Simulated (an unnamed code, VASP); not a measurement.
This is a calculation of Cu2O for the unnamed code.

The input input.yaml:

```yaml
crystal:
  lattice:
    - [4.1730368231, 0.0, 0.0]
    - [0.0, 4.1730368231, 0.0]
    - [0.0, 0.0, 4.1730368231]
  atoms:
    - { symbol: Cu, position: [0.75, 0.25, 0.75] }
    - { symbol: Cu, position: [0.75, 0.75, 0.25] }
    - { symbol: Cu, position: [0.25, 0.75, 0.75] }
    - { symbol: Cu, position: [0.25, 0.25, 0.25] }
    - { symbol: O, position: [0.5, 0.5, 0.5] }
    - { symbol: O, position: [0.0, 0.0, 0.0] }
hamiltonian:
  xc: r2scan
  pseudopotentials: { kind: paw }
  dispersion: d4
kpoints:
  mp_grid: { grid: [6, 6, 6] }
scf:
  occupations: { method: fermi_dirac, width: 0.05 }
output:
  forces: true
  stress: true
  eigenvalues: true
```

Potentials or basis: unnamed-code PAW.

Launch:

```sh
$ dft run input.yaml --threads 2 --pin off --max-ram 5120MiB --backend cpu --events-out ev --progress --plain --runs-dir out
```

Translate it to VASP 6.6.1. Potentials there: VASP PAW PBE potentials, release 64 (Cu, O).

As run (the cutoff follows the program's own potentials):

POSCAR

```
Cu2O
1.0
    4.1730368231      0.0000000000      0.0000000000
    0.0000000000      4.1730368231      0.0000000000
    0.0000000000      0.0000000000      4.1730368231
Cu O
4 2
Direct
    0.7500000000      0.2500000000      0.7500000000
    0.7500000000      0.7500000000      0.2500000000
    0.2500000000      0.7500000000      0.7500000000
    0.2500000000      0.2500000000      0.2500000000
    0.5000000000      0.5000000000      0.5000000000
    0.0000000000      0.0000000000      0.0000000000
```

The input INCAR.step1:

```
ALGO = Normal ; EDIFF = 1E-5
ENCUT = 660 ; GGA = PE
GGA_COMPAT = False ; ISMEAR = -1
LASPH = True ; LCHARG = False
LREAL = False ; LWAVE = True
NBANDS = 37 ; NELM = 120
PREC = Accurate ; SIGMA = 0.05
```

Contents of INCAR.step2:

```
ALGO = Normal ; EDIFF = 1E-6
ENCUT = 660 ; GGA_COMPAT = False
ISIF = 2 ; ISMEAR = -1
ISTART = 1 ; IVDW = 13
LASPH = True ; LCHARG = False
LMIXTAU = True ; LREAL = False
LWAVE = False ; METAGGA = R2SCAN
NBANDS = 37 ; NELM = 120
PREC = Accurate ; SIGMA = 0.05
VDW_A1 = 0.51559235 ; VDW_A2 = 5.77342911
VDW_S6 = 1.0 ; VDW_S8 = 0.6018749
```

File KPOINTS:

```
k-points
0
Gamma
  6 6 6
```

Potentials or basis: VASP PAW PBE potentials, release 64 (Cu, O).

Launch:

```sh
$ cat potpaw_PBE.64/Cu/POTCAR potpaw_PBE.64/O/POTCAR > POTCAR
$ cp INCAR.step1 INCAR
$ mpirun -np 1 vasp_std > vasp.out
$ cp INCAR.step2 INCAR
$ mpirun -np 1 vasp_std > vasp.out
```

Both were run:

|  | VASP | unnamed code | unnamed code less VASP |
| --- | --- | --- | --- |
| gap on the k mesh at the Fermi level (eV) | 0.92 | 0.92 | +0.005 |
| least direct gap on the mesh (eV) | 0.92 | 0.92 | +0.005 |
| pressure (GPa) | 7.2 | 6.0 | -1.16 |

VASP's potentials were made for PBE, not for r2SCAN. VASP's potentials hold 56 valence electrons a cell and the unnamed code's 88, so a difference there can come from the potentials and not from the codes.

Cost of the runs:

|  | unnamed code | VASP |
| --- | --- | --- |
| wall time | 6 s | not given |
| run on | 2 threads | 1 core |
| processor | Arm Neoverse V1 | Intel Xeon 8259CL |
| launch command | `dft run input.yaml --threads 2 --pin off --max-ram 5120MiB --backend cpu --events-out ev --progress --plain --runs-dir out` | `mpirun -np 1 vasp_std > vasp.out` |

Each time is that of a single run on a shared host, so it is rough. A time includes anything else that the run computed. The unnamed code was a development build.
